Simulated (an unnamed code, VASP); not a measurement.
## MgSe: VASP beside the unnamed code

```
Mg Se
1.0
    -0.03557    2.92956    2.92956
     2.92956   -0.03557    2.92956
     2.92956    2.92956   -0.03557
Mg Se
1 1
Cartesian
  -0.0068 -0.0068 -0.0068
  1.4627 1.4627 1.4627
```

Change from the starting cell: strained cell.

Alike in both runs: functional LDA; k mesh 6 × 6 × 6; occupations gaussian, width 0.02 eV; no spin polarisation.

The unnamed code relaxed the structure, and its values are those at the end. VASP's run is a single point on that final structure, the one shown.

|  | VASP | unnamed code |
| --- | --- | --- |
| version | VASP 6.6.1 | unnamed code |
| potentials or method | VASP PAW LDA potentials, release 64 (Mg, Se), cutoff 600 eV | scalar-relativistic, plane waves, PAW |
| valence electrons in the cell | 8 | 26 |

VASP gave:

```
gap on the k mesh at the Fermi level (eV) : 2.44
least direct gap on the mesh (eV)         : 2.44
pressure (GPa)                            : -0.7
```

Problem. What did the unnamed code give for the same quantities?

Solution. gap on the k mesh at the Fermi level (eV): 2.42; least direct gap on the mesh (eV): 2.42; pressure (GPa): -0.6.

The unnamed code warns that its potentials were made for another functional, while VASP's fit it. LDA's correlation is that of Perdew and Zunger in VASP and of Perdew and Wang (1992) in the unnamed code. VASP's potentials hold 8 valence electrons a cell and the unnamed code's 26, so a difference there can come from the potentials and not from the codes. The unnamed code's warnings: stress scf threshold loose.

How long it took:

|  | VASP | unnamed code |
| --- | --- | --- |
| wall time | not given | 1.1 s |
| run on | 1 core | 4 threads |
| processor | AMD EPYC 7R13 (Zen 3) | Intel Xeon Platinum 8559C (Emerald Rapids) |
| launch command | `mpirun -np 1 vasp_std > vasp.out` | `dft run input.yaml --threads 4 --pin off --max-ram 10240MiB --backend cpu --events-out ev --progress --plain --runs-dir out` |

Each run was timed once on a host shared with other jobs, which can slow it. The unnamed code's time covers its whole relaxation, of 2 steps. The unnamed code was a development build. These times show the scale of the cost.
